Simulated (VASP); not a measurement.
# Mg5O (P6/mmm) in VASP: further runs

Mg5O is run at these levels: PBE; tasks: single point, relaxation of cell and atoms.

All numbers are computed with VASP 6.6.1; they aren't measurements. Logs are shortened: lines on timing, memory, paths and dates and some standing lists are left out, and cuts for length are marked.

### Step 1. The cell of the first run

Symmetry: P6/mmm, No. 191, hexagonal system. Conventional cell: a = 5.655 Å, b = 5.655 Å, c = 6.736 Å, α = 90.00°, β = 90.00°, γ = 120.00°. Mg (site symmetry 6mm) has 1 O at 1.93 Å within 2.6 Å. Within 3.7 Å of Mg (site symmetry mmm) lie 2 O at 2.83 Å and 8 Mg at 2.83 to 3.43 Å. O (site symmetry 6/mmm) has 2 Mg at 1.93 Å within 2.6 Å.

The cell was generated, and may not be a known phase.

### Step 2. Single point, PBE, collinear spin, ferromagnetic start

Input file INCAR:

```
PREC = Accurate ; ENCUT = 520
EDIFF = 1E-6 ; ISMEAR = 0
SIGMA = 0.1 ; LREAL = False
LASPH = True ; NELM = 150
ALGO = Normal ; ISIF = 2
LWAVE = False ; LCHARG = False
ISPIN = 2 ; MAGMOM = 0 0 0 0 0 1
LORBIT = 11 ; GGA = PE
NBANDS = 21
```

Input file KPOINTS:

```
regular mesh
0
Gamma
  6 6 4
```

Input file POSCAR:

```
Mg5O
1.0
    5.6546824018      0.0000000000      0.0000000000
   -2.8273412009      4.8970986103      0.0000000000
    0.0000000000      0.0000000000      6.7355900204
Mg O
5 1
Direct
    0.0000000000      0.0000000000      0.7127224167
    0.0000000000      0.0000000000      0.2872775833
    0.5000000000      0.0000000000      0.0000000000
    0.0000000000      0.5000000000      0.0000000000
    0.5000000000      0.5000000000      0.0000000000
    0.0000000000      0.0000000000      0.0000000000
```

Potentials or basis: VASP PAW PBE potentials, release 64 (Mg, O).

Command:

```
$ cat potpaw_PBE.64/Mg/POTCAR potpaw_PBE.64/O/POTCAR > POTCAR
$ mpirun -np 1 vasp_std > vasp.out
```

OUTCAR:

```text
PREC = Accurate
   ENCUT = 520
   EDIFF = 1E-6
   ISMEAR = 0
   LREAL = False
   LASPH = True
   NELM = 150
   ISIF = 2
   ISPIN = 2
   LORBIT = 11
   GGA = PE

 ion  position               nearest neighbor table
   1  0.000  0.000  0.713-   6 1.93   2 2.87   3 3.43   3 3.43   4 3.43   4 3.43   5 3.43   5 3.43

   2  0.000  0.000  0.287-   6 1.93   1 2.87   3 3.43   3 3.43   4 3.43   4 3.43   5 3.43   5 3.43

   3  0.500  0.000  0.000-   4 2.83   5 2.83   5 2.83   4 2.83   1 3.43   1 3.43   2 3.43   2 3.43

   4  0.000  0.500  0.000-   5 2.83   5 2.83   3 2.83   3 2.83   1 3.43   2 3.43   1 3.43   2 3.43

   5  0.500  0.500  0.000-   4 2.83   4 2.83   3 2.83   3 2.83   1 3.43   2 3.43   1 3.43   2 3.43

   6  0.000  0.000  0.000-   1 1.93   2 1.93

  LATTYP: Found a hexagonal cell.
 ALAT       =     5.6546824018
 C/A-ratio  =     1.1911526664

  Lattice vectors:

 A1 = (   5.6546824018,   0.0000000000,   0.0000000000)
 A2 = (  -2.8273412009,   4.8970986103,   0.0000000000)
 A3 = (   0.0000000000,   0.0000000000,   6.7355900204)

Analysis of symmetry for initial positions (statically):
=====================================================================
 Subroutine PRICEL returns:
 Original cell was already a primitive cell.

 Routine SETGRP: Setting up the symmetry group for a
 hexagonal supercell.

 Subroutine GETGRP returns: Found 24 space group operations
 (whereof 24 operations were pure point group operations)
 out of a pool of 24 trial point group operations.

The static configuration has the point symmetry D_6h.

Analysis of symmetry for dynamics (positions and initial velocities):
=====================================================================
 Subroutine PRICEL returns:
 Original cell was already a primitive cell.

 Routine SETGRP: Setting up the symmetry group for a
 hexagonal supercell.

 Subroutine GETGRP returns: Found 24 space group operations
 (whereof 24 operations were pure point group operations)
 out of a pool of 24 trial point group operations.

The dynamic configuration has the point symmetry D_6h.

Analysis of structural, dynamic, and magnetic symmetry:
=====================================================================
 Subroutine PRICEL returns:
 Original cell was already a primitive cell.

 Routine SETGRP: Setting up the symmetry group for a
 hexagonal supercell.

 Subroutine GETGRP returns: Found 24 space group operations
 (whereof 24 operations were pure point group operations)
 out of a pool of 24 trial point group operations.

The overall configuration has the point symmetry D_6h.

 Subroutine INISYM returns: Found 24 space group operations
 (whereof 24 operations are pure point group operations),
 and found     1 'primitive' translations

----------------------------------------------------------------------------------------

                                     Primitive cell

  volume of cell :     186.5188

  direct lattice vectors                    reciprocal lattice vectors
     5.654682402  0.000000000  0.000000000     0.176844592  0.102101273  0.000000000
    -2.827341201  4.897098610  0.000000000     0.000000000  0.204202545  0.000000000
     0.000000000  0.000000000  6.735590020     0.000000000  0.000000000  0.148465093

  length of vectors
     5.654682402  5.654682402  6.735590020     0.204202545  0.204202545  0.148465093

  position of ions in fractional coordinates (direct lattice)
     0.000000000  0.000000000  0.712722417
     0.000000000  0.000000000  0.287277583
     0.500000000  0.000000000  0.000000000
     1.000000000  0.500000000  0.000000000
     0.500000000  0.500000000  0.000000000
     0.000000000  0.000000000  0.000000000

  ion indices of the primitive-cell ions
   primitive index   ion index
                 1           1
                 2           2
                 3           3
                 4           4
                 5           5
[... 29 lines left out ...]
            Coordinates               Weight
  0.000000  0.000000  0.000000      1.000000
  0.166667  0.000000  0.000000      6.000000
  0.333333  0.000000  0.000000      6.000000
  0.500000  0.000000  0.000000      3.000000
  0.166667  0.166667  0.000000      6.000000
  0.333333  0.166667  0.000000     12.000000
[... 13 lines left out ...]
  0.333333  0.166667  0.500000     12.000000
  0.333333  0.333333  0.500000      2.000000
   k-points           NKPTS =     21   k-points in BZ     NKDIM =     21   number of bands    NBANDS=     21
   number of dos      NEDOS =    301   number of ions     NIONS =      6
   total plane-waves  NPLWV =  88200
   dimension x,y,z NGX =    42 NGY =   42 NGZ =   50
   dimension x,y,z NGXF=    84 NGYF=   84 NGZF=  100
   ions per type =               5   1
   NGX,Y,Z   is equivalent  to a cutoff of  12.35, 12.35, 12.34 a.u.
   NGXF,Y,Z  is equivalent  to a cutoff of  24.70, 24.70, 24.68 a.u.
 SYSTEM =  unknown system
   PREC   = accura    normal or accurate (medium, high low for compatibility)
   ISTART =      0    job   : 0-new  1-cont  2-samecut
   ICHARG =      2    charge: 1-file 2-atom 10-const
   ISPIN  =      2    spin polarized calculation?
   LNONCOLLINEAR =      F non collinear calculations
   LSORBIT =      F    spin-orbit coupling
   LASPH  =      T    aspherical Exc in radial PAW
   ENCUT  =  520.0 eV  38.22 Ry    6.18 a.u.  10.51 10.51 12.52*2*pi/ulx,y,z
   NELM   =    150;   NELMIN=  2; NELMDL= -5     # of ELM steps
   EDIFF  = 0.1E-05   stopping-criterion for ELM
   LREAL  =      F    real-space projection
   EDIFFG = 0.1E-04   stopping-criterion for IOM
   NSW    =      0    number of steps for IOM
   IBRION =     -1    ionic relax: 0-MD 1-quasi-New 2-CG
   NFREE  =      0    steps in history (QN), initial steepest desc. (CG)
   ISIF   =      2    stress and relaxation
   ISYM   =      2    0-nonsym 1-usesym 2-fastsym
   POTIM  = 0.5000    time-step for ionic-motion
   TEBEG  =    0.0;   TEEND  =   0.0 temperature during run
   PSTRESS=    0.0 pullay stress
   NELECT =      16.0000    total number of electrons
   NUPDOWN=      -1.0000    fix difference up-down
   EMIN   =  10.00;   EMAX   =-10.00  energy-range for DOS
   EFERMI =   0.00;   METHOD = LEGACY
   ISMEAR =     0;   SIGMA  =   0.10  broadening in eV -4-tet -1-fermi 0-gaus
   EFERMI_NEDOS =   21; number of points for ismear=-14 and -15
   IALGO  =     38    algorithm
   IMIX   =      4    mixing-type and parameters
     AMIX     =   0.40;   BMIX     =  1.00
     AMIX_MAG =   1.60;   BMIX_MAG =  1.00
  volume/ion in A,a.u.               =      31.09       209.78
  Fermi-wavevector in a.u.,A,eV,Ry     =   0.722006  1.364393  7.092610  0.521292
  Thomas-Fermi vector in A             =   1.811858
   LORBIT       =     11    0 simple, 1 ext, 2 COOP (PROOUT), +10 PAW based schemes
   GGA     = PE    functional components
   LHFCALC =     F    Hartree Fock is set to
   AEXX    =    0.0000 exact exchange contribution
   IVDW    =     0    specifies the selected vdW correction
   LEPSILON=     F    determine dielectric tensor
   LRPA    =     F    only Hartree local field effects (RPA)
 spin polarized calculation
 Gauss-broadening in eV      SIGMA  =   0.10
  energy-cutoff  :      520.00
  volume of cell :      186.52
 maximum number of plane-waves:      5045
   NGX = 21   NGY = 21   NGZ = 25

 number of electron      16.0000001 magnetization       0.0035173

 Free energy of the ion-electron system (eV)
  ---------------------------------------------------
  ext. energy  EPLUGINS =         0.00000000
  ---------------------------------------------------
  free energy    TOTEN  =       -13.06117220 eV

  energy without entropy =      -13.03879732  energy(sigma->0) =      -13.04998476

 E-fermi :   0.6571     XC(G=0):  -6.9514

 val. band max:        0.6442932794   @ k =   0.5000   0.0000   0.0000
 cond. band min:       0.6714690213   @ k =   0.1667   0.0000   0.2500
 fundamental gap:      0.0271757420
 Fermi energy:         0.6570892872

 spin component 1

 k-point     1 :       0.0000    0.0000    0.0000
  band No.  band energies     occupation
      1     -17.9081      1.00000
      2      -4.6566      1.00000
      3      -4.2811      1.00000
      4      -3.9132      1.00000
      5      -3.9132      1.00000
      6      -0.9936      1.00000
[... 459 lines left out ...]
      6      -1.4056      1.00000
[... 12 lines left out ...]
     19       6.2493      0.00000
     20       6.2493      0.00000
 Fermi energy:         0.6570892872

 spin component 2

 k-point     1 :       0.0000    0.0000    0.0000
  band No.  band energies     occupation
      1     -17.9080      1.00000
      2      -4.6563      1.00000
      3      -4.2803      1.00000
      4      -3.9131      1.00000
      5      -3.9131      1.00000
      6      -0.9932      1.00000
[... 459 lines left out ...]
      6      -1.4051      1.00000
[... 12 lines left out ...]
     19       6.2503      0.00000
     20       6.2503      0.00000
 [bands above 20 left out]

------------------------ aborting loop because EDIFF is reached ----------------------------------------

  FORCE on cell =-STRESS in cart. coord.  units (eV):
  Direction    XX          YY          ZZ          XY          YZ          ZX
  --------------------------------------------------------------------------------------
  -------------------------------------------------------------------------------------
  Total        0.0015495      0.0015495     -0.1359526      0.0000000     -0.0000000      0.0000000
  in kB        0.0133103      0.0133103     -1.1678187      0.0000000     -0.0000000      0.0000000
  external PRESSURE =      -0.3803994 kB  Pullay stress =       0.0000000 kB

 VOLUME and BASIS-vectors are now :
 -----------------------------------------------------------------------------
  energy-cutoff  :      520.00
  volume of cell :      186.52
      direct lattice vectors                 reciprocal lattice vectors
     5.654682402  0.000000000  0.000000000     0.176844592  0.102101273  0.000000000
    -2.827341201  4.897098610  0.000000000     0.000000000  0.204202545  0.000000000
     0.000000000  0.000000000  6.735590020     0.000000000  0.000000000  0.148465093

 POSITION                                       TOTAL-FORCE (eV/Angst)
 -----------------------------------------------------------------------------------
      0.00000      0.00000      4.80061        -0.000000     -0.000000      0.014336
      0.00000      0.00000      1.93498         0.000000      0.000000     -0.014336
      2.82734      0.00000      0.00000        -0.000000      0.000000     -0.000000
     -1.41367      2.44855      0.00000        -0.000000      0.000000     -0.000000
      1.41367      2.44855      0.00000        -0.000000      0.000000     -0.000000
      0.00000      0.00000      0.00000        -0.000000      0.000000     -0.000000
 -----------------------------------------------------------------------------------
    total drift:                                0.000000     -0.000000     -0.000000

  FREE ENERGIE OF THE ION-ELECTRON SYSTEM (eV)
  ---------------------------------------------------
  free  energy   TOTEN  =       -13.0611722048 eV

  energy  without entropy=      -13.0387973193  energy(sigma->0) =      -13.04998476

 total charge

# of ion       s       p       d       tot
------------------------------------------
    1        0.218   0.112   0.025   0.354
    2        0.218   0.112   0.025   0.354
    3        0.227   0.120   0.009   0.356
    4        0.227   0.120   0.009   0.356
    5        0.227   0.120   0.009   0.356
    6        1.585   3.376   0.000   4.961
--------------------------------------------------
tot          2.702   3.960   0.076   6.738

 magnetization (x)

# of ion       s       p       d       tot
------------------------------------------
    1        0.000   0.000   0.000   0.000
    2        0.000   0.000   0.000   0.000
    3        0.000   0.000   0.000   0.000
    4        0.000   0.000   0.000   0.000
    5        0.000   0.000   0.000   0.000
    6        0.000   0.000   0.000   0.000
--------------------------------------------------
tot          0.000   0.000   0.000   0.000
```

Wall time 95 s (1 thread of Intel Xeon 6975P-C (Granite Rapids), shared host); peak memory 0.39 GiB.

Results:

```
Free energy                                           : -13.0612 eV
Pressure                                              : 0.0 GPa
Largest force                                         : 0.014 eV/Å
Band gap on the k mesh                                : zero (filled and empty bands overlap)
Net moment                                            : 0.00 μB per cell
Valence electrons inside the program's atomic spheres : Mg 0.35, 0.36 (each value once); O 4.96
```

Forces in eV/Å, atoms in the order of the input:
```
Mg   0.000  0.000  0.014
Mg   0.000  0.000 -0.014
Mg   0.000  0.000  0.000
Mg   0.000  0.000  0.000
Mg   0.000  0.000  0.000
O    0.000  0.000  0.000
```

### Step 3. Relaxation of cell and atoms, PBE

Input file INCAR:

```
PREC     = Accurate       # precision mode
ENCUT    = 600            # plane-wave cutoff, eV
EDIFF    = 1E-6           # SCF threshold, eV
ISMEAR   = 0              # smearing method
SIGMA    = 0.1            # smearing width, eV
LREAL    = F              # projectors in reciprocal space
LASPH    = T              # aspherical terms in the spheres
NELM     = 60             # most SCF steps
ALGO     = Normal         # electronic algorithm
ISIF     = 3              # what is computed and relaxed
LWAVE    = F              # write WAVECAR
LCHARG   = F              # write CHGCAR
GGA      = PE             # functional
IBRION   = 2              # ionic algorithm
NSW      = 100            # ionic steps
EDIFFG   = -0.01          # ionic threshold
```

Input file KPOINTS:

```
Automatic mesh
0
Gamma
  12 12 6
```

POSCAR is that of step 2.

Potentials or basis: VASP PAW PBE potentials, release 64 (Mg, O).

Command:

```
$ cat potpaw_PBE.64/Mg/POTCAR potpaw_PBE.64/O/POTCAR > POTCAR
$ mpirun -np 1 vasp_std > vasp.out
```

Wall time 2.3 min (1 thread of Intel Xeon 6975P-C (Granite Rapids), shared host); peak memory 0.5 GiB.

The run converged. Its results:

```yaml
Free_energy: -13.0765 eV
Relaxed_volume: 31.07 Å³/atom
Relaxed_cell: a = 5.655 Å, b = 5.655 Å, c = 6.730 Å, α = 90.00°, β = 90.00°, γ = 120.00°
Space_group_after_relaxing_to_0.1_Å: P6/mmm (No. 191)
Energy_gained_by_relaxing: 0.0 meV/atom
Ionic_steps: 2
Pressure_after_relaxing: 0.0 GPa
Largest_force_after_relaxing: 0.004 eV/Å
Band_gap_on_the_k_mesh: zero (bands 8 and 9 overlap by 1.74 eV)
```

Forces on the atoms (eV/Å):
```
Mg   0.000  0.000 -0.004
Mg   0.000  0.000  0.004
Mg   0.000  0.000  0.000
Mg   0.000  0.000  0.000
Mg   0.000  0.000  0.000
O    0.000  0.000  0.000
```

Final structure:
```cif
data_structure
_symmetry_space_group_name_H-M 'P 1'
_symmetry_Int_Tables_number 1
_cell_length_a 5.6552
_cell_length_b 5.6552
_cell_length_c 6.7297
_cell_angle_alpha 90.000
_cell_angle_beta 90.000
_cell_angle_gamma 120.000
_cell_volume 186.39
loop_
_atom_site_label
_atom_site_type_symbol
_atom_site_fract_x
_atom_site_fract_y
_atom_site_fract_z
_atom_site_occupancy
Mg1 Mg 0.00000 0.00000 0.71287 1
Mg2 Mg 0.00000 0.00000 0.28713 1
Mg3 Mg 0.50000 0.00000 0.00000 1
Mg4 Mg 0.00000 0.50000 0.00000 1
Mg5 Mg 0.50000 0.50000 0.00000 1
O1 O 0.00000 0.00000 0.00000 1
```

Levels at points of the mesh, in eV from the Fermi level:
| k point | band 6 | band 7 | band 8 | band 9 | band 10 | band 11 |
| --- | --- | --- | --- | --- | --- | --- |
| (0.00, 0.00, 0.00) | -1.61 | -0.63 | -0.36 | 1.05 | 1.05 | 2.18 |
| (0.50, 0.00, 0.00) | -2.12 | -1.46 | 0.02 | 0.84 | 0.88 | 1.22 |
| (0.00, 0.00, 0.50) | -2.30 | -0.33 | 1.17 | 1.17 | 1.24 | 2.06 |
| (0.50, 0.00, 0.50) | -2.03 | -1.59 | -0.83 | 0.13 | 1.26 | 1.38 |

The gap in the log of VASP goes by the Fermi energy; the results here count the filled bands.